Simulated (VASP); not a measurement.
# Cu (Im-3m) in VASP: single point with r2SCAN

Aim: the single point of Cu with r2SCAN.

All numbers are computed with VASP 6.6.1; they aren't measurements. Logs are shortened: lines on timing, memory, paths and dates and some standing lists are left out, and cuts for length are marked.

## (1) The cell of the first run

Symmetry: Im-3m, No. 229, cubic system. The conventional cell has a = 2.832 Å, b = 2.832 Å, c = 2.832 Å, α = 90.00°, β = 90.00°, γ = 90.00°. Within 3.2 Å of Cu (site symmetry m-3m) lie 14 Cu at 2.45 to 2.83 Å.

This isn't the form of Cu at room conditions, which is fcc.

## (2) Single point, r2SCAN

Input file POSCAR:

```
Cu
1.0
   -1.4157857642      1.4157857642      1.4157857642
    1.4157857642     -1.4157857642      1.4157857642
    1.4157857642      1.4157857642     -1.4157857642
Cu
1
Direct
    0.0000000000      0.0000000000      0.0000000000
```

Input file INCAR.step1:

```
SYSTEM = Cu
ALGO = Normal ; EDIFF = 1E-5
ENCUT = 660 ; GGA = PE
GGA_COMPAT = .False. ; ISMEAR = 0
LASPH = .True. ; LCHARG = .False.
LREAL = .False. ; LWAVE = .True.
NBANDS = 12 ; NELM = 120
PREC = Accurate ; SIGMA = 0.1
```

Input file INCAR.step2:

```
SYSTEM = Cu
ALGO = Normal ; EDIFF = 1E-6
ENCUT = 660 ; GGA_COMPAT = .False.
ISIF = 2 ; ISMEAR = 0
ISTART = 1 ; LASPH = .True.
LCHARG = .False. ; LMIXTAU = .True.
LREAL = .False. ; LWAVE = .False.
METAGGA = R2SCAN ; NBANDS = 12
NELM = 120 ; PREC = Accurate
SIGMA = 0.1
```

Input file KPOINTS:

```
k-points
0
Gamma
  20 20 20
  0 0 0
```

Potentials or basis: VASP PAW PBE potentials, release 64 (Cu).

Run with:

```bash
$ cat potpaw_PBE.64/Cu/POTCAR > POTCAR
$ cp INCAR.step1 INCAR
$ mpirun -np 1 vasp_std > vasp.out
$ cp INCAR.step2 INCAR
$ mpirun -np 1 vasp_std > vasp.out
```

OUTCAR:

```text
SYSTEM = Cu
   EDIFF = 1E-6
   ENCUT = 660
   ISIF = 2
   ISMEAR = 0
   ISTART = 1
   LASPH = .True.
   LREAL = .False.
   METAGGA = R2SCAN
   NELM = 120
   PREC = Accurate

 ion  position               nearest neighbor table
   1  0.000  0.000  0.000-

  LATTYP: Found a body centered cubic cell.
 ALAT       =     2.8315715284

  Lattice vectors:

 A1 = (  -1.4157857642,   1.4157857642,   1.4157857642)
 A2 = (   1.4157857642,  -1.4157857642,   1.4157857642)
 A3 = (   1.4157857642,   1.4157857642,  -1.4157857642)

Analysis of symmetry for initial positions (statically):
=====================================================================
 Subroutine PRICEL returns:
 Original cell was already a primitive cell.

 Routine SETGRP: Setting up the symmetry group for a
 body centered cubic supercell.

 Subroutine GETGRP returns: Found 48 space group operations
 (whereof 48 operations were pure point group operations)
 out of a pool of 48 trial point group operations.

The static configuration has the point symmetry O_h .

Analysis of symmetry for dynamics (positions and initial velocities):
=====================================================================
 Subroutine PRICEL returns:
 Original cell was already a primitive cell.

 Routine SETGRP: Setting up the symmetry group for a
 body centered cubic supercell.

 Subroutine GETGRP returns: Found 48 space group operations
 (whereof 48 operations were pure point group operations)
 out of a pool of 48 trial point group operations.

The dynamic configuration has the point symmetry O_h .

 Subroutine INISYM returns: Found 48 space group operations
 (whereof 48 operations are pure point group operations),
 and found     1 'primitive' translations

----------------------------------------------------------------------------------------

                                     Primitive cell

  volume of cell :      11.3515

  direct lattice vectors                    reciprocal lattice vectors
    -1.415785764  1.415785764  1.415785764     0.000000000  0.353160777  0.353160777
     1.415785764 -1.415785764  1.415785764     0.353160777  0.000000000  0.353160777
     1.415785764  1.415785764 -1.415785764     0.353160777  0.353160777  0.000000000

  length of vectors
     2.452212876  2.452212876  2.452212876     0.499444760  0.499444760  0.499444760

  position of ions in fractional coordinates (direct lattice)
     0.000000000  0.000000000  0.000000000

  ion indices of the primitive-cell ions
   primitive index   ion index
                 1           1

----------------------------------------------------------------------------------------

 KPOINTS: k-points

Automatic generation of k-mesh.
 Grid dimensions read from file:
 generate k-points for:   20   20   20

 Generating k-lattice:

  Cartesian coordinates                     Fractional coordinates (reciprocal lattice)
     0.000000000  0.017658039  0.017658039     0.050000000  0.000000000  0.000000000
     0.017658039  0.000000000  0.017658039     0.000000000  0.050000000  0.000000000
     0.017658039  0.017658039  0.000000000     0.000000000  0.000000000  0.050000000

  Length of vectors
     0.024972238  0.024972238  0.024972238

  Shift w.r.t. Gamma in fractional coordinates (k-lattice)
     0.000000000  0.000000000  0.000000000

 Subroutine IBZKPT returns following result:
 ===========================================

 Found    256 irreducible k-points:

 Following reciprocal coordinates:
            Coordinates               Weight
  0.000000  0.000000  0.000000      1.000000
  0.050000  0.000000  0.000000     12.000000
  0.100000  0.000000  0.000000     12.000000
  0.150000  0.000000  0.000000     12.000000
  0.200000  0.000000  0.000000     12.000000
  0.250000  0.000000  0.000000     12.000000
[... 16 lines left out ...]
  0.200000  0.100000 -0.000000     48.000000
  0.250000  0.100000 -0.000000     48.000000
 [... further k-points ...]
   k-points           NKPTS =    256   k-points in BZ     NKDIM =    256   number of bands    NBANDS=     12
   number of dos      NEDOS =    301   number of ions     NIONS =      1
   total plane-waves  NPLWV =  13824
   dimension x,y,z NGX =    24 NGY =   24 NGZ =   24
   dimension x,y,z NGXF=    48 NGYF=   48 NGZF=   48
   ions per type =               1
   NGX,Y,Z   is equivalent  to a cutoff of  16.27, 16.27, 16.27 a.u.
   NGXF,Y,Z  is equivalent  to a cutoff of  32.54, 32.54, 32.54 a.u.
 SYSTEM =  Cu
   PREC   = accura    normal or accurate (medium, high low for compatibility)
   ISTART =      1    job   : 0-new  1-cont  2-samecut
   ICHARG =      0    charge: 1-file 2-atom 10-const
   ISPIN  =      1    spin polarized calculation?
   LNONCOLLINEAR =      F non collinear calculations
   LSORBIT =      F    spin-orbit coupling
   LASPH  =      T    aspherical Exc in radial PAW
   ENCUT  =  660.0 eV  48.51 Ry    6.96 a.u.   5.14  5.14  5.14*2*pi/ulx,y,z
   NELM   =    120;   NELMIN=  2; NELMDL=  0     # of ELM steps
   EDIFF  = 0.1E-05   stopping-criterion for ELM
   LREAL  =      F    real-space projection
   EDIFFG = 0.1E-04   stopping-criterion for IOM
   NSW    =      0    number of steps for IOM
   IBRION =     -1    ionic relax: 0-MD 1-quasi-New 2-CG
   NFREE  =      0    steps in history (QN), initial steepest desc. (CG)
   ISIF   =      2    stress and relaxation
   ISYM   =      2    0-nonsym 1-usesym 2-fastsym
   POTIM  = 0.5000    time-step for ionic-motion
   TEBEG  =    0.0;   TEEND  =   0.0 temperature during run
   PSTRESS=    0.0 pullay stress
   NELECT =      11.0000    total number of electrons
   NUPDOWN=      -1.0000    fix difference up-down
   EMIN   =  10.00;   EMAX   =-10.00  energy-range for DOS
   EFERMI =   0.00;   METHOD = LEGACY
   ISMEAR =     0;   SIGMA  =   0.10  broadening in eV -4-tet -1-fermi 0-gaus
   EFERMI_NEDOS =   21; number of points for ismear=-14 and -15
   IALGO  =     38    algorithm
   IMIX   =      4    mixing-type and parameters
     AMIX     =   0.40;   BMIX     =  1.00
     AMIX_MAG =   1.60;   BMIX_MAG =  1.00
  volume/ion in A,a.u.               =      11.35        76.60
  Fermi-wavevector in a.u.,A,eV,Ry     =   1.620024  3.061402 35.708200  2.624479
  Thomas-Fermi vector in A             =   2.714030
   LORBIT       =      0    0 simple, 1 ext, 2 COOP (PROOUT), +10 PAW based schemes
   METAGGA = R2SCAN    functional components
   LHFCALC =     F    Hartree Fock is set to
   AEXX    =    0.0000 exact exchange contribution
   IVDW    =     0    specifies the selected vdW correction
   LEPSILON=     F    determine dielectric tensor
   LRPA    =     F    only Hartree local field effects (RPA)
 non-spin polarized calculation
 Gauss-broadening in eV      SIGMA  =   0.10
  energy-cutoff  :      660.00
  volume of cell :       11.35
 maximum number of plane-waves:       466
 NGX is ok and might be reduce to    24

 number of electron      10.9999997 magnetization

 Free energy of the ion-electron system (eV)
  ---------------------------------------------------
  ext. energy  EPLUGINS =         0.00000000
  ---------------------------------------------------
  free energy    TOTEN  =       -10.78767094 eV

  energy without entropy =      -10.78483182  energy(sigma->0) =      -10.78625138

 E-fermi :   7.8951     XC(G=0): -14.0193

 val. band max:        7.8619318115   @ k =  -0.3500   0.4500   0.1000
 cond. band min:       7.8958901991   @ k =   0.2000   0.1500   0.1500
 fundamental gap:      0.0339583876
 Fermi energy:         7.8950559646

 k-point     1 :       0.0000    0.0000    0.0000
  band No.  band energies     occupation
      1      -2.0892      2.00000
      2       4.5444      2.00000
      3       4.5444      2.00000
      4       4.5444      2.00000
      5       5.6142      2.00000
      6       5.6142      2.00000
      7      34.3358      0.00000
      8      34.3358      0.00000
      9      34.3358      0.00000
     10      38.7085      0.00000
     11      38.7085      0.00000
     12      38.7085      0.00000

 k-point     2 :       0.0500    0.0000    0.0000
  band No.  band energies     occupation
      1      -1.9860      2.00000
      2       4.5246      2.00000
      3       4.5435      2.00000
      4       4.5843      2.00000
      5       5.5946      2.00000
      6       5.6157      2.00000
      7      33.2034      0.00000
      8      34.0765      0.00000
      9      34.0822      0.00000
     10      37.1598      0.00000
     11      37.2533      0.00000
     12      37.3901      0.00000

 k-point     3 :       0.1000    0.0000    0.0000
  band No.  band energies     occupation
      1      -1.6794      2.00000
      2       4.4673      2.00000
      3       4.5369      2.00000
      4       4.7015      2.00000
      5       5.5445      2.00000
      6       5.6204      2.00000
      7      30.7514      0.00000
      8      33.1916      0.00000
      9      33.5017      0.00000
     10      35.3255      0.00000
     11      36.1912      0.00000
     12      36.9780      0.00000

 k-point     4 :       0.1500    0.0000    0.0000
  band No.  band energies     occupation
      1      -1.1791      2.00000
      2       4.3789      2.00000
      3       4.5161      2.00000
      4       4.8881      2.00000
      5       5.4877      2.00000
      6       5.6289      2.00000
      7      27.9578      0.00000
      8      31.9220      0.00000
      9      32.8434      0.00000
     10      33.5927      0.00000
     11      35.4267      0.00000
     12      37.3176      0.00000

 k-point     5 :       0.2000    0.0000    0.0000
  band No.  band energies     occupation
      1      -0.5059      2.00000
      2       4.2686      2.00000
      3       4.4810      2.00000
      4       5.1311      2.00000
      5       5.4520      2.00000
      6       5.6416      2.00000
      7      25.1340      0.00000
      8      30.6190      0.00000
      9      31.9938      0.00000
     10      32.2282      0.00000
     11      34.8555      0.00000
     12      38.0891      0.00000
[... 228 lines left out ...]
      1      -0.8848      2.00000
      2       4.3742      2.00000
      3       4.4293      2.00000
      4       5.0267      2.00000
      5       5.4422      2.00000
      6       5.6533      2.00000
      7      27.7638      0.00000
      8      28.7325      0.00000
      9      32.1323      0.00000
     10      34.1287      0.00000
     11      36.5129      0.00000
     12      37.8837      0.00000

 k-point    22 :       0.1500    0.1000    0.0000
  band No.  band energies     occupation
      1      -0.2230      2.00000
      2       4.2769      2.00000
      3       4.3654      2.00000
      4       5.2884      2.00000
      5       5.4024      2.00000
      6       5.6818      2.00000
      7      25.3035      0.00000
      8      27.2084      0.00000
      9      30.7803      0.00000
     10      33.8478      0.00000
     11      36.7283      0.00000
     12      38.0485      0.00000

 k-point    23 :       0.2000    0.1000   -0.0000
  band No.  band energies     occupation
      1       0.5653      2.00000
      2       4.1579      2.00000
      3       4.3218      2.00000
      4       5.3973      2.00000
      5       5.5904      2.00000
      6       5.7254      2.00000
      7      22.6060      0.00000
      8      26.1148      0.00000
      9      29.5716      0.00000
     10      33.4084      0.00000
     11      37.0326      0.00000
     12      38.1097      0.00000

 k-point    24 :       0.2500    0.1000   -0.0000
  band No.  band energies     occupation
      1       1.3885      2.00000
      2       4.0395      2.00000
      3       4.3554      2.00000
      4       5.4304      2.00000
      5       5.7215      2.00000
      6       5.9886      2.00000
      7      19.9944      0.00000
      8      25.2079      0.00000
      9      28.5262      0.00000
     10      32.9907      0.00000
     11      36.9260      0.00000
     12      38.7891      0.00000

 [... further k-points ...]

------------------------ aborting loop because EDIFF is reached ----------------------------------------

  FORCE on cell =-STRESS in cart. coord.  units (eV):
  Direction    XX          YY          ZZ          XY          YZ          ZX
  --------------------------------------------------------------------------------------
  -------------------------------------------------------------------------------------
  Total        0.1686507      0.1686507      0.1686507      0.0000000     -0.0000000     -0.0000000
  in kB       23.8037856     23.8037856     23.8037856      0.0000000     -0.0000000     -0.0000000
  external PRESSURE =      23.8037856 kB  Pullay stress =       0.0000000 kB

 VOLUME and BASIS-vectors are now :
 -----------------------------------------------------------------------------
  energy-cutoff  :      660.00
  volume of cell :       11.35
      direct lattice vectors                 reciprocal lattice vectors
    -1.415785764  1.415785764  1.415785764     0.000000000  0.353160777  0.353160777
     1.415785764 -1.415785764  1.415785764     0.353160777  0.000000000  0.353160777
     1.415785764  1.415785764 -1.415785764     0.353160777  0.353160777  0.000000000

 POSITION                                       TOTAL-FORCE (eV/Angst)
 -----------------------------------------------------------------------------------
      0.00000      0.00000      0.00000        -0.000000     -0.000000     -0.000000
 -----------------------------------------------------------------------------------
    total drift:                                0.000000      0.000000      0.000000

  FREE ENERGIE OF THE ION-ELECTRON SYSTEM (eV)
  ---------------------------------------------------
  free  energy   TOTEN  =       -10.7876709417 eV

  energy  without entropy=      -10.7848318247  energy(sigma->0) =      -10.78625138
```

Wall time 3.4 min (1 thread of Intel Xeon 8481C, shared host); peak memory 0.18 GiB.

Results:

| Property | Result |
| --- | --- |
| Free energy | -10.7877 eV |
| Pressure | 2.4 GPa |
| Band gap on the k mesh | zero (an odd number of electrons rules out a gap without spin polarisation) |

Levels at points of the mesh, in eV from the Fermi level:
| k point | band 3 | band 4 | band 5 | band 6 | band 7 | band 8 |
| --- | --- | --- | --- | --- | --- | --- |
| (0.00, 0.00, 0.00) | -3.35 | -3.35 | -2.28 | -2.28 | 26.44 | 26.44 |
| (0.50, 0.00, 0.00) | -2.31 | -2.16 | -1.48 | -0.72 | 4.81 | 18.60 |
| (0.50, 0.50, 0.50) | -1.66 | -1.66 | -1.66 | 8.84 | 8.84 | 8.84 |

Caveat: the PAW data sets were made with another functional, which shifts forces and pressure a little.

The gap in the log of VASP goes by the Fermi energy; the results here count the filled bands.